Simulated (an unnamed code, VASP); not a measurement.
# Two plane-wave programs on InGaP2

The input INCAR:

```
SYSTEM = InGaP2
PREC = Accurate ; ENCUT = 600
EDIFF = 1E-6 ; ISMEAR = 0
SIGMA = 0.02 ; LREAL = .False.
LASPH = .True. ; NELM = 60
ALGO = Normal ; ISIF = 3
LWAVE = .False. ; LCHARG = .False.
GGA = PE ; IBRION = 2
NSW = 100 ; EDIFFG = -0.01
```

File KPOINTS:

```
regular mesh
0
Gamma
  8 8 6
  0 0 0
```

POSCAR

```
InGaP2
1.0
    4.0616334951      0.0000000000      0.0000000000
    0.0000000000      4.0616334951      0.0000000000
    0.0000000000      0.0000000000      5.7090469704
In Ga P
1 1 2
Direct
    0.5000000000      0.5000000000      0.5000000000
    0.0000000000      0.0000000000      0.0000000000
    0.5000000000      0.0000000000      0.7716230673
    0.0000000000      0.5000000000      0.2283769327
```

Input for the unnamed code:

```yaml
crystal:
  lattice:
    - [4.0616334951, 0.0, 0.0]
    - [0.0, 4.0616334951, 0.0]
    - [0.0, 0.0, 5.7090469704]
  atoms:
    - { symbol: In, position: [0.5, 0.5, 0.5] }
    - { symbol: Ga, position: [0.0, 0.0, 0.0] }
    - { symbol: P, position: [0.5, 0.0, 0.7716230673] }
    - { symbol: P, position: [0.0, 0.5, 0.2283769327] }
basis:
  ecutwfc: 420
kpoints:
  mp_grid: { grid: [8, 8, 6] }
hamiltonian:
  xc: pbe
scf:
  occupations: { method: gaussian, width: 0.02 }
output:
  forces: true
  stress: true
  eigenvalues: true
  write_density: true
  write_potential: true
  elf: true
  volumetric_format: npy
relax:
  adjacent_minimum: "off"
  f_tol: 0.01
  max_steps: 80
  cell: { stress_tol: 0.05 }
```

Alike in both runs: task relaxation of cell and atoms; functional PBE; k mesh 8 × 8 × 6; occupations gaussian, width 0.02 eV; no spin polarisation.

|  | VASP | unnamed code |
| --- | --- | --- |
| version | VASP 6.6.1 | unnamed code |
| potentials or method | VASP PAW PBE potentials, release 64 (In_d, Ga_d, P), cutoff 600 eV | scalar-relativistic, plane waves, PAW |
| valence electrons in the cell | 36 | 36 |

The unnamed code gave:

- gap on the k mesh at the Fermi level, each at its own relaxed structure (eV): 0.76
- relaxed volume (Å³/atom): 23.56
- relaxed cell length with the largest relative difference (Å): 4.042

Question: Which values does VASP return?

Answer: gap on the k mesh at the Fermi level, each at its own relaxed structure (eV): 0.75; relaxed volume (Å³/atom): 23.56; relaxed cell length with the largest relative difference (Å): 4.043.

Run times:

- unnamed code: 44 s of wall time on 1 thread of an AMD EPYC 7R43 (Zen 3), started by `dft run input.yaml --threads 1 --pin off --max-ram 2560MiB --backend cpu --events-out ev --progress --plain --runs-dir out`.

Each time is that of a single run on a host shared with other jobs, which can slow it. The unnamed code's time covers its whole relaxation, of 4 steps. The unnamed code was a development build. These times show the scale of the cost.
